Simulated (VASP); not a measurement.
# SrBAu3 (Pm-3m) in VASP: single point with r2SCAN

Aim: the single point of SrBAu3 with r2SCAN.

Program: VASP 6.6.1. These are calculated values, not measurements. Logs are shortened: lines on timing, memory, paths and dates and some standing lists are left out, and cuts for length are marked.

### 1 The cell of the first run

It takes space group Pm-3m (No. 221, cubic). The conventional cell has a = 4.488 Å, b = 4.488 Å, c = 4.488 Å, α = 90.00°, β = 90.00°, γ = 90.00°. Within 3.0 Å of B (site symmetry m-3m) lie 6 Au at 2.24 Å. Within 3.0 Å of Au (site symmetry 4/mmm) lie 2 B at 2.24 Å. Within 4.2 Å of Sr (site symmetry m-3m) lie 12 Au at 3.17 Å and 8 B at 3.89 Å.

### 2 Single point, r2SCAN

The input, POSCAR:

```
SrBAu3
1.0
    4.4875450000      0.0000000000      0.0000000000
    0.0000000000      4.4875450000      0.0000000000
    0.0000000000      0.0000000000      4.4875450000
B Au Sr
1 3 1
Direct
    0.5000000000      0.5000000000      0.5000000000
    0.0000000000      0.5000000000      0.5000000000
    0.5000000000      0.0000000000      0.5000000000
    0.5000000000      0.5000000000      0.0000000000
    0.0000000000      0.0000000000      0.0000000000
```

The input, INCAR.step1:

```
PREC = Accurate
ENCUT = 550
ISMEAR = -1
SIGMA = 0.1
LREAL = F
LASPH = T
NELM = 120
NBANDS = 31
GGA = PE
ALGO = Normal
EDIFF = 1E-5
LWAVE = T
LCHARG = F
GGA_COMPAT = F
```

The input, INCAR.step2:

```
PREC = Accurate
ENCUT = 550
EDIFF = 1E-6
ISMEAR = -1
SIGMA = 0.1
LREAL = F
LASPH = T
NELM = 120
ALGO = Normal
ISIF = 2
LWAVE = F
LCHARG = F
METAGGA = R2SCAN
LMIXTAU = T
NBANDS = 31
ISTART = 1
GGA_COMPAT = F
```

The input, KPOINTS:

```
Automatic mesh
0
Gamma
  8 8 8
```

Potentials or basis: VASP PAW PBE potentials, release 64 (B, Au, Sr_sv).

Launch:

```bash
cat potpaw_PBE.64/B/POTCAR potpaw_PBE.64/Au/POTCAR potpaw_PBE.64/Sr_sv/POTCAR > POTCAR
cp INCAR.step1 INCAR
mpirun -np 1 vasp_std > vasp.out
cp INCAR.step2 INCAR
mpirun -np 1 vasp_std > vasp.out
```

OUTCAR:

```text
PREC = Accurate
   ENCUT = 550
   EDIFF = 1E-6
   ISMEAR = -1
   LREAL = F
   LASPH = T
   NELM = 120
   ISIF = 2
   METAGGA = R2SCAN
   ISTART = 1

 ion  position               nearest neighbor table
   1  0.500  0.500  0.500-   2 2.24   3 2.24   4 2.24   4 2.24   3 2.24   2 2.24
   2  0.000  0.500  0.500-   1 2.24   1 2.24   4 3.17   5 3.17   4 3.17   5 3.17   3 3.17   5 3.17
                             5 3.17   3 3.17   3 3.17   4 3.17   4 3.17   3 3.17
   3  0.500  0.000  0.500-   1 2.24   1 2.24   4 3.17   5 3.17   4 3.17   5 3.17   2 3.17   2 3.17
                             4 3.17   4 3.17   2 3.17   5 3.17   5 3.17   2 3.17
   4  0.500  0.500  0.000-   1 2.24   1 2.24   3 3.17   5 3.17   2 3.17   2 3.17   3 3.17   3 3.17
                             5 3.17   3 3.17   2 3.17   5 3.17   2 3.17   5 3.17
   5  0.000  0.000  0.000-   2 3.17   3 3.17   4 3.17   2 3.17   3 3.17   2 3.17   4 3.17   2 3.17
                             3 3.17   4 3.17   3 3.17   4 3.17

  LATTYP: Found a simple cubic cell.
 ALAT       =     4.4875450000

  Lattice vectors:

 A1 = (   4.4875450000,   0.0000000000,   0.0000000000)
 A2 = (   0.0000000000,   4.4875450000,   0.0000000000)
 A3 = (   0.0000000000,   0.0000000000,   4.4875450000)

Analysis of symmetry for initial positions (statically):
=====================================================================
 Subroutine PRICEL returns:
 Original cell was already a primitive cell.

 Routine SETGRP: Setting up the symmetry group for a
 simple cubic supercell.

 Subroutine GETGRP returns: Found 48 space group operations
 (whereof 48 operations were pure point group operations)
 out of a pool of 48 trial point group operations.

The static configuration has the point symmetry O_h .

Analysis of symmetry for dynamics (positions and initial velocities):
=====================================================================
 Subroutine PRICEL returns:
 Original cell was already a primitive cell.

 Routine SETGRP: Setting up the symmetry group for a
 simple cubic supercell.

 Subroutine GETGRP returns: Found 48 space group operations
 (whereof 48 operations were pure point group operations)
 out of a pool of 48 trial point group operations.

The dynamic configuration has the point symmetry O_h .

 Subroutine INISYM returns: Found 48 space group operations
 (whereof 48 operations are pure point group operations),
 and found     1 'primitive' translations

----------------------------------------------------------------------------------------

                                     Primitive cell

  volume of cell :      90.3705

  direct lattice vectors                    reciprocal lattice vectors
     4.487545000  0.000000000  0.000000000     0.222838991  0.000000000  0.000000000
     0.000000000  4.487545000  0.000000000     0.000000000  0.222838991  0.000000000
     0.000000000  0.000000000  4.487545000     0.000000000  0.000000000  0.222838991

  length of vectors
     4.487545000  4.487545000  4.487545000     0.222838991  0.222838991  0.222838991

  position of ions in fractional coordinates (direct lattice)
     0.500000000  0.500000000  0.500000000
     0.000000000  0.500000000  0.500000000
     0.500000000  0.000000000  0.500000000
     0.500000000  0.500000000  0.000000000
     0.000000000  0.000000000  0.000000000

  ion indices of the primitive-cell ions
   primitive index   ion index
                 1           1
                 2           2
                 3           3
                 4           4
                 5           5

----------------------------------------------------------------------------------------

 KPOINTS: Automatic mesh

Automatic generation of k-mesh.
 Grid dimensions read from file:
 generate k-points for:    8    8    8

 Generating k-lattice:

  Cartesian coordinates                     Fractional coordinates (reciprocal lattice)
     0.027854874  0.000000000  0.000000000     0.125000000  0.000000000  0.000000000
     0.000000000  0.027854874  0.000000000     0.000000000  0.125000000  0.000000000
     0.000000000  0.000000000  0.027854874     0.000000000  0.000000000  0.125000000

  Length of vectors
     0.027854874  0.027854874  0.027854874

  Shift w.r.t. Gamma in fractional coordinates (k-lattice)
     0.000000000  0.000000000  0.000000000

 Subroutine IBZKPT returns following result:
 ===========================================

 Found     35 irreducible k-points:

 Following reciprocal coordinates:
            Coordinates               Weight
  0.000000  0.000000  0.000000      1.000000
  0.125000  0.000000  0.000000      6.000000
  0.250000  0.000000  0.000000      6.000000
  0.375000  0.000000  0.000000      6.000000
  0.500000  0.000000  0.000000      3.000000
  0.125000  0.125000  0.000000     12.000000
[... 16 lines left out ...]
  0.375000  0.375000  0.125000     24.000000
  0.500000  0.375000  0.125000     24.000000
 [... further k-points ...]
   k-points           NKPTS =     35   k-points in BZ     NKDIM =     35   number of bands    NBANDS=     31
   number of dos      NEDOS =    301   number of ions     NIONS =      5
   total plane-waves  NPLWV =  46656
   dimension x,y,z NGX =    36 NGY =   36 NGZ =   36
   dimension x,y,z NGXF=    72 NGYF=   72 NGZF=   72
   ions per type =               1   3   1
   NGX,Y,Z   is equivalent  to a cutoff of  13.34, 13.34, 13.34 a.u.
   NGXF,Y,Z  is equivalent  to a cutoff of  26.67, 26.67, 26.67 a.u.
 SYSTEM =  unknown system
   PREC   = accura    normal or accurate (medium, high low for compatibility)
   ISTART =      1    job   : 0-new  1-cont  2-samecut
   ICHARG =      0    charge: 1-file 2-atom 10-const
   ISPIN  =      1    spin polarized calculation?
   LNONCOLLINEAR =      F non collinear calculations
   LSORBIT =      F    spin-orbit coupling
   LASPH  =      T    aspherical Exc in radial PAW
   ENCUT  =  550.0 eV  40.42 Ry    6.36 a.u.   8.58  8.58  8.58*2*pi/ulx,y,z
   NELM   =    120;   NELMIN=  2; NELMDL=  0     # of ELM steps
   EDIFF  = 0.1E-05   stopping-criterion for ELM
   LREAL  =      F    real-space projection
   EDIFFG = 0.1E-04   stopping-criterion for IOM
   NSW    =      0    number of steps for IOM
   IBRION =     -1    ionic relax: 0-MD 1-quasi-New 2-CG
   NFREE  =      0    steps in history (QN), initial steepest desc. (CG)
   ISIF   =      2    stress and relaxation
   ISYM   =      2    0-nonsym 1-usesym 2-fastsym
   POTIM  = 0.5000    time-step for ionic-motion
   TEBEG  =    0.0;   TEEND  =   0.0 temperature during run
   PSTRESS=    0.0 pullay stress
   NELECT =      46.0000    total number of electrons
   NUPDOWN=      -1.0000    fix difference up-down
   EMIN   =  10.00;   EMAX   =-10.00  energy-range for DOS
   EFERMI =   0.00;   METHOD = LEGACY
   ISMEAR =    -1;   SIGMA  =   0.10  broadening in eV -4-tet -1-fermi 0-gaus
   EFERMI_NEDOS =   21; number of points for ismear=-14 and -15
   IALGO  =     38    algorithm
   IMIX   =      4    mixing-type and parameters
     AMIX     =   0.40;   BMIX     =  1.00
     AMIX_MAG =   1.60;   BMIX_MAG =  1.00
  volume/ion in A,a.u.               =      18.07       121.97
  Fermi-wavevector in a.u.,A,eV,Ry     =   1.307130  2.470117 23.246746  1.708588
  Thomas-Fermi vector in A             =   2.437885
   LORBIT       =      0    0 simple, 1 ext, 2 COOP (PROOUT), +10 PAW based schemes
   METAGGA = R2SCAN    functional components
   LHFCALC =     F    Hartree Fock is set to
   AEXX    =    0.0000 exact exchange contribution
   IVDW    =     0    specifies the selected vdW correction
   LEPSILON=     F    determine dielectric tensor
   LRPA    =     F    only Hartree local field effects (RPA)
 non-spin polarized calculation
  energy-cutoff  :      550.00
  volume of cell :       90.37
 maximum number of plane-waves:      2680
 NGX is ok and might be reduce to    36

 number of electron      46.0000007 magnetization

 Free energy of the ion-electron system (eV)
  ---------------------------------------------------
  ext. energy  EPLUGINS =         0.00000000
  ---------------------------------------------------
  free energy    TOTEN  =      -175.68157465 eV

  energy without entropy =     -175.64875056  energy(sigma->0) =     -175.66516260

 E-fermi :   7.3081     XC(G=0): -12.1549

 val. band max:        7.2418850912   @ k =   0.5000   0.5000   0.1250
 cond. band min:       7.3163762787   @ k =   0.5000   0.3750   0.2500
 fundamental gap:      0.0744911876
 Fermi energy:         7.3081003635

 k-point     1 :       0.0000    0.0000    0.0000
  band No.  band energies     occupation
      1     -29.5354      2.00000
      2     -11.0028      2.00000
      3     -11.0028      2.00000
      4     -11.0028      2.00000
      5      -4.4034      2.00000
      6       0.3165      2.00000
[... 23 lines left out ...]
     30      13.3493      0.00000
     31      13.3493      0.00000

 k-point     2 :       0.1250    0.0000    0.0000
  band No.  band energies     occupation
      1     -29.5347      2.00000
      2     -11.0238      2.00000
      3     -11.0044      2.00000
      4     -11.0044      2.00000
      5      -4.2896      2.00000
      6       0.4321      2.00000
[... 23 lines left out ...]
     30      13.1427      0.00000
     31      13.2853      0.00000

 k-point     3 :       0.2500    0.0000    0.0000
  band No.  band energies     occupation
      1     -29.5332      2.00000
      2     -11.0735      2.00000
      3     -11.0083      2.00000
      4     -11.0083      2.00000
      5      -3.9780      2.00000
      6       0.7424      2.00000
[... 23 lines left out ...]
     30      12.7926      0.00000
     31      13.1895      0.00000

 k-point     4 :       0.3750    0.0000    0.0000
  band No.  band energies     occupation
      1     -29.5316      2.00000
      2     -11.1223      2.00000
      3     -11.0122      2.00000
      4     -11.0122      2.00000
      5      -3.5846      2.00000
      6       0.6276      2.00000
[... 635 lines left out ...]
     30      12.5834      0.00000
     31      13.2181      0.00000

 k-point    23 :       0.3750    0.3750    0.1250
  band No.  band energies     occupation
      1     -29.5286      2.00000
      2     -11.0984      2.00000
      3     -11.0859      2.00000
      4     -11.0278      2.00000
      5      -2.6564      2.00000
      6      -0.0719      2.00000
[... 23 lines left out ...]
     30      13.6958      0.00000
     31      14.1764      0.00000

 k-point    24 :       0.5000    0.3750    0.1250
  band No.  band energies     occupation
      1     -29.5282      2.00000
      2     -11.1049      2.00000
      3     -11.0877      2.00000
      4     -11.0285      2.00000
      5      -2.4186      2.00000
      6      -0.3339      2.00000
[... 23 lines left out ...]
     30      13.1413      0.00000
     31      14.2508      0.00000

 [... further k-points ...]

------------------------ aborting loop because EDIFF is reached ----------------------------------------

  FORCE on cell =-STRESS in cart. coord.  units (eV):
  Direction    XX          YY          ZZ          XY          YZ          ZX
  --------------------------------------------------------------------------------------
  -------------------------------------------------------------------------------------
  Total        3.4093585      3.4093585      3.4093585      0.0000000     -0.0000000      0.0000000
  in kB       60.4445024     60.4445024     60.4445024      0.0000000     -0.0000000      0.0000000
  external PRESSURE =      60.4445024 kB  Pullay stress =       0.0000000 kB

 VOLUME and BASIS-vectors are now :
 -----------------------------------------------------------------------------
  energy-cutoff  :      550.00
  volume of cell :       90.37
      direct lattice vectors                 reciprocal lattice vectors
     4.487545000  0.000000000  0.000000000     0.222838991  0.000000000  0.000000000
     0.000000000  4.487545000  0.000000000     0.000000000  0.222838991  0.000000000
     0.000000000  0.000000000  4.487545000     0.000000000  0.000000000  0.222838991

 POSITION                                       TOTAL-FORCE (eV/Angst)
 -----------------------------------------------------------------------------------
      2.24377      2.24377      2.24377         0.000000      0.000000      0.000000
      0.00000      2.24377      2.24377         0.000000      0.000000      0.000000
      2.24377      0.00000      2.24377         0.000000      0.000000      0.000000
      2.24377      2.24377      0.00000         0.000000      0.000000      0.000000
      0.00000      0.00000      0.00000         0.000000      0.000000      0.000000
 -----------------------------------------------------------------------------------
    total drift:                                0.000000      0.000000      0.000000

  FREE ENERGIE OF THE ION-ELECTRON SYSTEM (eV)
  ---------------------------------------------------
  free  energy   TOTEN  =      -175.6815746509 eV

  energy  without entropy=     -175.6487505555  energy(sigma->0) =     -175.66516260
```

Run time: 8 min. Hardware: 1 thread of Intel Xeon 8481C, shared host; peak memory 0.28 GiB.

Results:

```yaml
Free_energy: -175.6816 eV
Pressure: 6.0 GPa
Band_gap_on_the_k_mesh: zero (bands 23 and 24 overlap by 1.15 eV)
```

Caveat: the cell stands under pressure; the PAW data sets were made with another functional, which shifts forces and pressure a little; spin-orbit coupling is left out, which moves the levels of the heavy elements.

The gap in the log of VASP goes by the Fermi energy; the results here count the filled bands.